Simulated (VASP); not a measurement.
# Ta2NbO4 (P-3m1) in VASP: single point with PBE

Aim: the single point of Ta2NbO4 with PBE.

Program: VASP 6.6.1. These are calculated values, not measurements. Logs are shortened: lines on timing, memory, paths and dates and some standing lists are left out, and cuts for length are marked.

## Step 1: The cell of the first run

The structure is trigonal, space group P-3m1 (No. 164). The conventional cell has a = 2.930 Å, b = 2.930 Å, c = 11.492 Å, α = 90.00°, β = 90.00°, γ = 120.00°. Within 2.7 Å of Ta (site symmetry 3m) lie 6 O at 2.06 to 2.24 Å. Nb (site symmetry -3m) has 6 O at 2.33 Å and 6 Nb at 2.93 Å within 3.1 Å. O (site symmetry 3m) has 3 Ta at 2.06 Å and 1 O at 2.65 Å within 2.7 Å. Within 3.0 Å of O (site symmetry 3m) lie 3 Ta at 2.24 Å and 3 Nb at 2.33 Å and 7 O at 2.65 to 2.93 Å.

## Step 2: Single point, PBE

The input, INCAR:

```
PREC     = Accurate       # precision mode
ENCUT    = 600            # plane-wave cutoff, eV
EDIFF    = 1E-6           # SCF threshold, eV
ISMEAR   = 0              # smearing method
SIGMA    = 0.1            # smearing width, eV
LREAL    = F              # projectors in reciprocal space
LASPH    = T              # aspherical terms in the spheres
NELM     = 120            # most SCF steps
ALGO     = Normal         # electronic algorithm
ISIF     = 2              # what is computed and relaxed
LWAVE    = F              # write WAVECAR
LCHARG   = T              # write CHGCAR
GGA      = PE             # functional
LELF     = T              # ELF
LVHAR    = T            
NBANDS   = 38             # bands
GGA_COMPAT= F
```

The input, KPOINTS:

```
regular mesh
0
Gamma
  6 6 2
```

The input, POSCAR:

```
Ta2NbO4
1.0
    2.9296729961      0.0000000000      0.0000000000
   -1.4648364981      2.5371712394      0.0000000000
    0.0000000000      0.0000000000     11.4918125925
Ta Nb O
2 1 4
Direct
    0.3333333333      0.6666666667      0.7329557283
    0.6666666667      0.3333333333      0.2670442717
    0.0000000000      0.0000000000      0.0000000000
    0.6666666667      0.3333333333      0.6306692084
    0.6666666667      0.3333333333      0.8609182635
    0.3333333333      0.6666666667      0.1390817365
    0.3333333333      0.6666666667      0.3693307916
```

Potentials or basis: VASP PAW PBE potentials, release 64 (Ta_pv, Nb_sv, O).

On the command line:

```bash
$ cat potpaw_PBE.64/Ta_pv/POTCAR potpaw_PBE.64/Nb_sv/POTCAR potpaw_PBE.64/O/POTCAR > POTCAR
$ mpirun -np 1 vasp_std > vasp.out
```

OUTCAR:

```text
PREC = Accurate
   ENCUT = 600
   EDIFF = 1E-6
   ISMEAR = 0
   LREAL = F
   LASPH = T
   NELM = 120
   ISIF = 2
   GGA = PE

 ion  position               nearest neighbor table
   1  0.333  0.667  0.733-   4 2.06   4 2.06   4 2.06   5 2.24   5 2.24   5 2.24
   2  0.667  0.333  0.267-   7 2.06   7 2.06   7 2.06   6 2.24   6 2.24   6 2.24
   3  0.000  0.000  0.000-   5 2.33   6 2.33   5 2.33   6 2.33   5 2.33   6 2.33
   4  0.667  0.333  0.631-   1 2.06   1 2.06   1 2.06
   5  0.667  0.333  0.861-   1 2.24   1 2.24   1 2.24   3 2.33   3 2.33   3 2.33
   6  0.333  0.667  0.139-   2 2.24   2 2.24   2 2.24   3 2.33   3 2.33   3 2.33
   7  0.333  0.667  0.369-   2 2.06   2 2.06   2 2.06

  LATTYP: Found a hexagonal cell.
 ALAT       =     2.9296729961
 C/A-ratio  =     3.9225581175

  Lattice vectors:

 A1 = (   2.9296729961,   0.0000000000,   0.0000000000)
 A2 = (  -1.4648364981,   2.5371712394,   0.0000000000)
 A3 = (   0.0000000000,   0.0000000000,  11.4918125925)

Analysis of symmetry for initial positions (statically):
=====================================================================
 Subroutine PRICEL returns:
 Original cell was already a primitive cell.

 Routine SETGRP: Setting up the symmetry group for a
 hexagonal supercell.

 Subroutine GETGRP returns: Found 12 space group operations
 (whereof 12 operations were pure point group operations)
 out of a pool of 24 trial point group operations.

The static configuration has the point symmetry D_3d.

Analysis of symmetry for dynamics (positions and initial velocities):
=====================================================================
 Subroutine PRICEL returns:
 Original cell was already a primitive cell.

 Routine SETGRP: Setting up the symmetry group for a
 hexagonal supercell.

 Subroutine GETGRP returns: Found 12 space group operations
 (whereof 12 operations were pure point group operations)
 out of a pool of 24 trial point group operations.

The dynamic configuration has the point symmetry D_3d.

 Subroutine INISYM returns: Found 12 space group operations
 (whereof 12 operations are pure point group operations),
 and found     1 'primitive' translations

----------------------------------------------------------------------------------------

                                     Primitive cell
[... 91 lines left out ...]
   LREAL  =      F    real-space projection
   EDIFFG = 0.1E-04   stopping-criterion for IOM
   NSW    =      0    number of steps for IOM
   IBRION =     -1    ionic relax: 0-MD 1-quasi-New 2-CG
   NFREE  =      0    steps in history (QN), initial steepest desc. (CG)
   ISIF   =      2    stress and relaxation
   ISYM   =      2    0-nonsym 1-usesym 2-fastsym
   POTIM  = 0.5000    time-step for ionic-motion
   TEBEG  =    0.0;   TEEND  =   0.0 temperature during run
   PSTRESS=    0.0 pullay stress
   NELECT =      59.0000    total number of electrons
   NUPDOWN=      -1.0000    fix difference up-down
   EMIN   =  10.00;   EMAX   =-10.00  energy-range for DOS
   EFERMI =   0.00;   METHOD = LEGACY
   ISMEAR =     0;   SIGMA  =   0.10  broadening in eV -4-tet -1-fermi 0-gaus
   EFERMI_NEDOS =   21; number of points for ismear=-14 and -15
   IALGO  =     38    algorithm
   IMIX   =      4    mixing-type and parameters
     AMIX     =   0.40;   BMIX     =  1.00
     AMIX_MAG =   1.60;   BMIX_MAG =  1.00
  volume/ion in A,a.u.               =      12.20        82.35
  Fermi-wavevector in a.u.,A,eV,Ry     =   1.447126  2.734672 28.492963  2.094174
  Thomas-Fermi vector in A             =   2.565116
   LORBIT       =      0    0 simple, 1 ext, 2 COOP (PROOUT), +10 PAW based schemes
   GGA     = PE    functional components
   LHFCALC =     F    Hartree Fock is set to
   AEXX    =    0.0000 exact exchange contribution
   IVDW    =     0    specifies the selected vdW correction
   LEPSILON=     F    determine dielectric tensor
   LRPA    =     F    only Hartree local field effects (RPA)
 non-spin polarized calculation
 Gauss-broadening in eV      SIGMA  =   0.10
  energy-cutoff  :      600.00
  volume of cell :       85.42
 maximum number of plane-waves:      2866
 NGX is ok and might be reduce to    24

 number of electron      58.9999997 magnetization

 Free energy of the ion-electron system (eV)
  ---------------------------------------------------
  ext. energy  EPLUGINS =         0.00000000
  ---------------------------------------------------
  free energy    TOTEN  =       -66.91800463 eV

  energy without entropy =      -66.90360807  energy(sigma->0) =      -66.91080635

 E-fermi :   7.1904     XC(G=0): -11.7524

 val. band max:        7.1514519707   @ k =   0.0000   0.0000   0.0000
 cond. band min:       7.2476736612   @ k =   0.0000   0.0000   0.5000
 fundamental gap:      0.0962216905
 Fermi energy:         7.1904146235

 k-point     1 :       0.0000    0.0000    0.0000
  band No.  band energies     occupation
      1     -49.2818      2.00000
      2     -28.6721      2.00000
      3     -28.6656      2.00000
      4     -27.8266      2.00000
      5     -27.8266      2.00000
      6     -27.8266      2.00000
[... 563 lines left out ...]
     37      11.3988      0.00000
     38      11.5832      0.00000

------------------------ aborting loop because EDIFF is reached ----------------------------------------

  FORCE on cell =-STRESS in cart. coord.  units (eV):
  Direction    XX          YY          ZZ          XY          YZ          ZX
  --------------------------------------------------------------------------------------
  -------------------------------------------------------------------------------------
  Total        0.1070886      0.1070886      0.2606748     -0.0000000      0.0000000     -0.0000000
  in kB        2.0086128      2.0086128      4.8893621     -0.0000000      0.0000000     -0.0000000
  external PRESSURE =       2.9688626 kB  Pullay stress =       0.0000000 kB

 VOLUME and BASIS-vectors are now :
 -----------------------------------------------------------------------------
  energy-cutoff  :      600.00
  volume of cell :       85.42
      direct lattice vectors                 reciprocal lattice vectors
     2.929672996  0.000000000  0.000000000     0.341335023  0.197069868  0.000000000
    -1.464836498  2.537171239  0.000000000     0.000000000  0.394139735  0.000000000
     0.000000000  0.000000000 11.491812593     0.000000000  0.000000000  0.087018474

 POSITION                                       TOTAL-FORCE (eV/Angst)
 -----------------------------------------------------------------------------------
     -0.00000      1.69145      8.42299        -0.000000     -0.000000     -0.029835
      1.46484      0.84572      3.06882         0.000000      0.000000      0.029835
      0.00000      0.00000      0.00000         0.000000      0.000000      0.000000
      1.46484      0.84572      7.24753         0.000000      0.000000     -0.040711
      1.46484      0.84572      9.89351        -0.000000      0.000000      0.113874
     -0.00000      1.69145      1.59830         0.000000      0.000000     -0.113874
     -0.00000      1.69145      4.24428         0.000000     -0.000000      0.040711
 -----------------------------------------------------------------------------------
    total drift:                                0.000000     -0.000000     -0.000000

  FREE ENERGIE OF THE ION-ELECTRON SYSTEM (eV)
  ---------------------------------------------------
  free  energy   TOTEN  =       -66.9180046347 eV

  energy  without entropy=      -66.9036080679  energy(sigma->0) =      -66.91080635
```

stdout:

```text
POSCAR found type information on POSCAR TaNbO
 POSCAR found :  3 types and       7 ions
 scaLAPACK will be used
 LDA part: xc-table for (Slater+PW92), standard interpolation
 POSCAR, INCAR and KPOINTS ok, starting setup
 FFT: planning ... GRIDC
 FFT: planning ... GRID_SOFT
 FFT: planning ... GRID
 WAVECAR not read
 entering main loop
```

Wall time 49 s (1 thread of Intel Xeon 8481C, shared host); peak memory 0.25 GiB.

Results:

| Property | Result |
| --- | --- |
| Free energy | -66.9180 eV |
| Pressure | 0.3 GPa |
| Largest force | 0.114 eV/Å |
| Band gap on the k mesh | zero (an odd number of electrons rules out a gap without spin polarisation) |

Forces in eV/Å, atoms in the order of the input:
```
Ta   0.000  0.000 -0.030
Ta   0.000  0.000  0.030
Nb   0.000  0.000  0.000
O    0.000  0.000 -0.041
O    0.000  0.000  0.114
O    0.000  0.000 -0.114
O    0.000  0.000  0.041
```

Levels at points of the mesh, in eV from the Fermi level:
| k point | band 25 | band 26 | band 27 | band 28 | band 29 | band 30 | band 31 | band 32 | band 33 | band 34 |
| --- | --- | --- | --- | --- | --- | --- | --- | --- | --- | --- |
| (0.00, 0.00, 0.00) | -4.87 | -4.82 | -2.86 | -0.74 | -0.74 | -0.04 | 0.45 | 0.51 | 0.90 | 0.90 |
| (0.50, 0.00, 0.00) | -4.62 | -4.56 | -3.47 | -0.88 | -0.71 | 0.85 | 1.61 | 1.83 | 2.46 | 3.43 |
| (0.00, 0.00, 0.50) | -4.88 | -4.88 | -2.76 | -0.74 | -0.74 | 0.06 | 0.27 | 0.59 | 0.91 | 0.91 |
| (0.50, 0.00, 0.50) | -4.65 | -4.53 | -3.50 | -0.97 | -0.62 | 0.86 | 1.61 | 1.84 | 2.46 | 3.41 |

Caveat: the k points lie up to 0.41 Å⁻¹ apart, too coarse for converged energies and pressures of a metal; spin-orbit coupling is left out, which moves the levels of the heavy elements; an odd number of electrons without spin polarisation forces a metal; a magnetic or distorted state may lie lower.

The gap in the log of VASP goes by the Fermi energy; the results here count the filled bands.